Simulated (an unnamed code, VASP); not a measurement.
# One calculation of NiO, two programs

Contents of POSCAR:

```
NiO
1.0
    2.0942984958      2.0942984958      0.0000000000
   -2.0942984958      2.0942984958      0.0000000000
    0.0000000000      0.0000000000      4.4399128111
Ni O
2 2
Direct
    0.0000000000      0.0000000000      0.0000000000
    0.5000000000      0.5000000000      0.5000000000
    0.5000000000      0.5000000000      0.0000000000
    0.0000000000      0.0000000000      0.5000000000
```

INCAR.step1

```
PREC     = Accurate       # precision mode
ENCUT    = 520            # plane-wave cutoff, eV
ISMEAR   = 0              # smearing method
SIGMA    = 0.02           # smearing width, eV
LREAL    = False          # projectors in reciprocal space
LASPH    = True           # aspherical terms in the spheres
NELM     = 150            # most SCF steps
ISPIN    = 2              # spin polarisation
MAGMOM   = 1.84 1.84 0.31 0.31 # initial moments
LMAXMIX  = 4              # l up to which the mixer works
NBANDS   = 28             # bands
GGA      = PE             # functional
ALGO     = Normal         # electronic algorithm
EDIFF    = 1E-4           # SCF threshold, eV
LWAVE    = True           # write WAVECAR
LCHARG   = False          # write CHGCAR
```

INCAR.step2

```
PREC     = Accurate       # precision mode
ENCUT    = 520            # plane-wave cutoff, eV
EDIFF    = 1E-6           # SCF threshold, eV
ISMEAR   = 0              # smearing method
SIGMA    = 0.02           # smearing width, eV
LREAL    = False          # projectors in reciprocal space
LASPH    = True           # aspherical terms in the spheres
NELM     = 150            # most SCF steps
ALGO     = Normal         # electronic algorithm
ISIF     = 2              # what is computed and relaxed
LWAVE    = False          # write WAVECAR
LCHARG   = False          # write CHGCAR
ISPIN    = 2              # spin polarisation
MAGMOM   = 1.84 1.84 0.31 0.31 # initial moments
LORBIT   = 11             # projections on sites
LMAXMIX  = 4              # l up to which the mixer works
METAGGA  = R2SCAN         # meta-GGA
LMIXTAU  = True         
NBANDS   = 28             # bands
ISTART   = 1
```

KPOINTS

```
Automatic mesh
0
Gamma
  10 10 8
```

Input for the unnamed code:

```yaml
crystal:
  lattice:
    - [2.0942984958, 2.0942984958, 0.0]
    - [-2.0942984958, 2.0942984958, 0.0]
    - [0.0, 0.0, 4.4399128111]
  atoms:
    - { symbol: Ni, position: [0.0, 0.0, 0.0], spin: 1.84 }
    - { symbol: Ni, position: [0.5, 0.5, 0.5], spin: 1.84 }
    - { symbol: O, position: [0.5, 0.5, 0.0], spin: 0.31 }
    - { symbol: O, position: [0.0, 0.0, 0.5], spin: 0.31 }
basis:
  ecutwfc: 500
kpoints:
  mp_grid: { grid: [10, 10, 8] }
hamiltonian:
  xc: r2scan
scf:
  occupations: { method: gaussian, width: 0.02 }
output:
  forces: true
  stress: true
  eigenvalues: true
  populations: true
magnetization:
  spin_polarized: true
```

Change from the starting cell: strain along c alone, the other axes held, atoms relaxed: +6.0 %.

Alike in both runs: task single point; functional r2SCAN; k mesh 10 × 10 × 8; occupations gaussian, width 0.02 eV; collinear spin.

|  | VASP | unnamed code |
| --- | --- | --- |
| version | VASP 6.6.1 | unnamed code |
| potentials or method | VASP PAW PBE potentials, release 64 (Ni, O) | scalar-relativistic, plane waves, PAW |
| plane-wave cutoff (eV) | 520 | 500 |
| valence electrons in the cell | 32 | 48 |

|  | VASP | unnamed code | unnamed code less VASP |
| --- | --- | --- | --- |
| gap on the k mesh at the Fermi level (eV) | 0.50 | 0.58 | +0.080 |
| least direct gap on the mesh (eV) | 1.23 | 1.31 | +0.081 |
| pressure (GPa) | -9.9 | -9.8 | +0.09 |
| traceless stress, the component that is largest in VASP (GPa) | -6.58 | -6.34 | +0.240 |
| net moment per atom (μB) | 1.00 | 1.00 | 0.000 |
| size of the moment on the site where the two differ most (μB) | 1.70 | 1.67 | -0.027 |

VASP's potentials were made for PBE, not for r2SCAN. Site moments also hang on the region over which each program counts them. VASP's potentials hold 32 valence electrons a cell and the unnamed code's 48, so a difference there can come from the potentials and not from the codes. The unnamed code's warnings: stability check not made.

Cost of the runs:

- unnamed code: 96 s of wall time on 1 thread of an Intel Xeon Platinum 8259CL (Skylake/Cascade Lake), started by `dft run input.yaml --threads 1 --pin off --max-ram 2560MiB --backend cpu --events-out ev --progress --plain --runs-dir out`.

Each run was timed once on a host shared with other jobs, which can slow it. A run may also have computed things that aren't shown. The unnamed code was a development build.
